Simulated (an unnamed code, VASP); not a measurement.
**Two plane-wave programs on TaN**

The input POSCAR:

```
TaN
1.0
    3.1338393792      0.0000000000      0.0000000000
   -1.5669196896      2.7139845138      0.0000000000
    0.0000000000      0.0000000000      6.0892218994
Ta N
2 2
Direct
    0.3333333333      0.6666666667      0.0313700747
    0.6666666667      0.3333333333      0.5313700747
    0.3333333333      0.6666666667      0.3536299253
    0.6666666667      0.3333333333      0.8536299253
```

File INCAR.step1:

```
SYSTEM = TaN
PREC = Accurate
ENCUT = 600
ISMEAR = 0
SIGMA = 0.1
LREAL = .False.
LASPH = .True.
NELM = 100
GGA = PE
ALGO = Normal
EDIFF = 1E-4
LWAVE = .True.
LCHARG = .False.
KPAR = 4
```

The input INCAR.step2:

```
SYSTEM = TaN
PREC = Accurate
ENCUT = 600
EDIFF = 1E-6
ISMEAR = 0
SIGMA = 0.1
LREAL = .False.
LASPH = .True.
NELM = 100
ALGO = Normal
ISIF = 3
LWAVE = .False.
LCHARG = .False.
METAGGA = R2SCAN
LMIXTAU = .True.
IBRION = 2
NSW = 100
EDIFFG = -0.005
ISTART = 1
KPAR = 4
```

KPOINTS

```
Automatic mesh
0
Gamma
  18 18 8
  0 0 0
```

Input for the unnamed code:

```yaml
crystal:
  lattice:
    - [3.1338393792, 0.0, 0.0]
    - [-1.5669196896, 2.7139845138, 0.0]
    - [0.0, 0.0, 6.0892218994]
  atoms:
    - { symbol: Ta, position: [0.3333333333, 0.6666666667, 0.0313700747] }
    - { symbol: Ta, position: [0.6666666667, 0.3333333333, 0.5313700747] }
    - { symbol: "N", position: [0.3333333333, 0.6666666667, 0.3536299253] }
    - { symbol: "N", position: [0.6666666667, 0.3333333333, 0.8536299253] }
basis:
  ecutwfc: 500
kpoints:
  mp_grid: { grid: [18, 18, 8] }
hamiltonian:
  xc: r2scan
scf:
  occupations: { method: gaussian, width: 0.1 }
output:
  forces: true
  stress: true
  eigenvalues: true
relax:
  adjacent_minimum: "off"
  f_tol: 0.005
  max_steps: 80
  cell: { stress_tol: 0.05 }
```

Alike in both runs: task relaxation of cell and atoms; functional r2SCAN; k mesh 18 × 18 × 8; occupations gaussian, width 0.1 eV; no spin polarisation.

|  | VASP | unnamed code |
| --- | --- | --- |
| version | VASP 6.6.1 | unnamed code |
| potentials or method | VASP PAW PBE potentials, release 64 (Ta_pv, N) | scalar-relativistic, plane waves, PAW |
| plane-wave cutoff (eV) | 600 | 500 |
| valence electrons in the cell | 32 | 36 |

The unnamed code gave:

- gap on the k mesh at the Fermi level, each at its own relaxed structure (eV): none
- relaxed volume (Å³/atom): 12.95
- relaxed length of the cell vector where the two differ most in proportion (Å): 3.134

Q: Estimate VASP's values.

A: gap on the k mesh at the Fermi level, each at its own relaxed structure (eV): none; relaxed volume (Å³/atom): 13.01; relaxed length of the cell vector where the two differ most in proportion (Å): 3.139.

VASP's potentials were made for PBE, not for r2SCAN. A gap of «none» marks a metal or a gap that the smearing closes. VASP's potentials hold 32 valence electrons a cell and the unnamed code's 36, so a difference there can come from the potentials and not from the codes.

Neither program's run includes spin-orbit coupling.

Time and hardware:

- unnamed code: 61 s of wall time on 1 thread of an AMD EPYC 9R45 (Zen 5), started by `dft run input.yaml --threads 1 --pin off --max-ram 2560MiB --backend cpu --events-out ev --progress --plain --runs-dir out`.

Each run was timed once on a host shared with other jobs, which can slow it. The unnamed code's time covers its whole relaxation, of 5 steps. The unnamed code was a development build. These times show the scale of the cost.
